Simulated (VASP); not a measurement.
Input of a VASP 6.6.1 run:

The input INCAR:

```
SYSTEM = CuSi7O16
PREC = Accurate
ENCUT = 520
EDIFF = 1E-6
ISMEAR = -1
SIGMA = 0.01
LREAL = .False.
LASPH = .True.
NELM = 200
ALGO = Normal
ISIF = 2
LWAVE = .False.
LCHARG = .False.
ISPIN = 2
MAGMOM = 0 0 0 0 0 0 0 0.99 0 0.01 0.2 0.02 0.01 0 0 0.19 0.02 0.2 0.02 0.01 0.19 0 0.01 0.02
LORBIT = 11
NUPDOWN = 2.0
LMAXMIX = 4
GGA = PE
NELECT = 136.0
NBANDS = 90
GGA_COMPAT = .False.
```

The input KPOINTS:

```
Automatic mesh
0
Gamma
  1 1 1
  0 0 0
```

File POSCAR:

```
CuSi7O16
1.0
    0.0000000000      5.0813926894      7.0944098913
    5.0813926894      0.0000000000      7.0944098913
    5.0813926894      5.0813926894      0.0000000000
Si Cu O
7 1 16
Direct
    0.2604025356      0.2467707940      0.4470739483
    0.7422332367      0.7507385976      0.9537850638
    0.0579908340      0.6847090227      0.1401173606
    0.5845323072      0.1680305061      0.6149321945
    0.4169721955      0.8302687139      0.3674297364
    0.9441319711      0.3125003601      0.8819839673
    0.0004871788     -0.0010636170      0.3076650491
    0.5003234772      0.4993054233      0.7905070674
    0.1323403600      0.2206143556      0.6825713263
    0.5512643927      0.7622173742      0.1406387019
    0.4467865127      0.3369894087      0.7597896659
    0.9608092889      0.8543543829      0.2755118364
    0.4520237491      0.2353523571      0.4526751121
    0.8729212075      0.7753973076      1.0328299675
    0.2041653783      0.8514957507      0.4123385438
    0.7459780779      0.3334704737      0.8878723590
    0.0391030462      0.1436927742      0.0909742569
    0.5533437074      0.6620867595      0.5446136744
    0.3529980581      0.0606886170      0.3418043488
    0.8931214278      0.5306484273      0.8793953894
    0.2581154859      0.6625368923      0.9722305558
    0.7981383429      0.1459816848      0.4696944810
    0.1075023074      0.4670644533      0.3049731648
    0.6482650529      0.9376504311      0.7560322405
```

Potentials or basis: VASP PAW PBE potentials, release 64 (Si, Cu, O).

The run is started by

```sh
$ cat potpaw_PBE.64/Si/POTCAR potpaw_PBE.64/Cu/POTCAR potpaw_PBE.64/O/POTCAR > POTCAR
$ mpirun -np 1 vasp_gam > vasp.out
```

Task: What does it give for the largest force?

Result: 0.101 eV/Å.

Forces in eV/Å, atoms in the order of the input:
```
Si   0.000 -0.033 -0.016
Si  -0.029  0.002  0.008
Si   0.076 -0.039 -0.053
Si  -0.045 -0.018  0.030
Si  -0.031 -0.048 -0.031
Si  -0.035  0.059  0.039
Si   0.025  0.030 -0.005
Cu  -0.012 -0.010  0.008
O    0.009 -0.008  0.008
O    0.033  0.007  0.006
O    0.020 -0.027 -0.036
O   -0.026 -0.014 -0.009
O    0.006  0.032 -0.011
O    0.007  0.027 -0.003
O    0.015  0.000 -0.009
O    0.008  0.032 -0.032
O   -0.001 -0.025  0.012
O   -0.022  0.026  0.038
O    0.022 -0.008  0.020
O    0.016 -0.020  0.002
O   -0.017 -0.004  0.034
O   -0.004  0.002  0.002
O   -0.009  0.025  0.009
O   -0.006  0.011 -0.008
```

Caveat: the k points lie up to 0.98 Å⁻¹ apart, too coarse for converged energies, forces and pressures; the cell carries a net charge on a neutralising background, which shifts energy and pressure; the total moment is fixed, so each spin has its own Fermi level and the state may be an excited one.

The PBE single point behind this (24 atoms in its input) took 3.7 min on one MPI rank of Intel Xeon (Emerald Rapids). The host was shared, so the time is rough.
